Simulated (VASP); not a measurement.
Wanted: the native input for a VASP 6.6.1 run.

```yaml
Task: single point
Functional: PBEsol
Potentials_or_basis: VASP PAW PBE potentials, release 64 (Bi_d, Te)
Cutoff: 520 eV
k_mesh: 14 × 14 × 14
Occupations: gaussian, width 0.15 eV
Spin: no spin polarisation
Dipole_correction: no
Further_INCAR_settings: ALGO = Normal; EDIFF = 1e-06; NBANDS = 18
```

The structure of BiTe lies in POSCAR:

```
BiTe
1.0
    0.0000000000      3.2350000000      3.2350000000
    3.2350000000      0.0000000000      3.2350000000
    3.2350000000      3.2350000000      0.0000000000
Bi Te
1 1
Direct
    0.0000000000      0.0000000000      0.0000000000
    0.5173879444      0.4826120556      0.5173879444
```

This cell differs from its parent crystal: all Te atoms moved +0.113 Å, as atom 2 along Cartesian [0 1 0].

One way to write it, as run:

INCAR

```
PREC     = Accurate       # precision mode
ENCUT    = 520            # plane-wave cutoff, eV
EDIFF    = 1E-6           # SCF threshold, eV
ISMEAR   = 0              # smearing method
SIGMA    = 0.15           # smearing width, eV
LREAL    = False          # projectors in reciprocal space
LASPH    = True           # aspherical terms in the spheres
NELM     = 80             # most SCF steps
ALGO     = Normal         # electronic algorithm
ISIF     = 2              # what is computed and relaxed
LWAVE    = False          # write WAVECAR
LCHARG   = False          # write CHGCAR
GGA      = PS             # functional
NBANDS   = 18             # bands
```

KPOINTS

```
Automatic mesh
0
Gamma
  14 14 14
```

Potentials or basis: VASP PAW PBE potentials, release 64 (Bi_d, Te).

Run with:

```bash
$ cat potpaw_PBE.64/Bi_d/POTCAR potpaw_PBE.64/Te/POTCAR > POTCAR
$ mpirun -np 1 vasp_std > vasp.out
```

It gave:

```
Pressure               : -1.5 GPa
Largest force          : 0.266 eV/Å
Band gap on the k mesh : zero (an odd number of electrons rules out a gap without spin polarisation)
```

Caveat: the cell differs from its parent crystal (all Te atoms moved +0.113 Å, as atom 2 along Cartesian [0 1 0]); the PAW data sets were made with another functional, which shifts forces and pressure a little; spin-orbit coupling is left out, which moves the levels of the heavy elements; an odd number of electrons without spin polarisation forces a metal; a magnetic or distorted state may lie lower.

Wall time 3.2 min on 1 thread of Intel(R) Xeon(R) Platinum 8259CL CPU @ 2.50GHz (Skylake/Cascade Lake), on a shared host, peak memory 0.43 GiB.
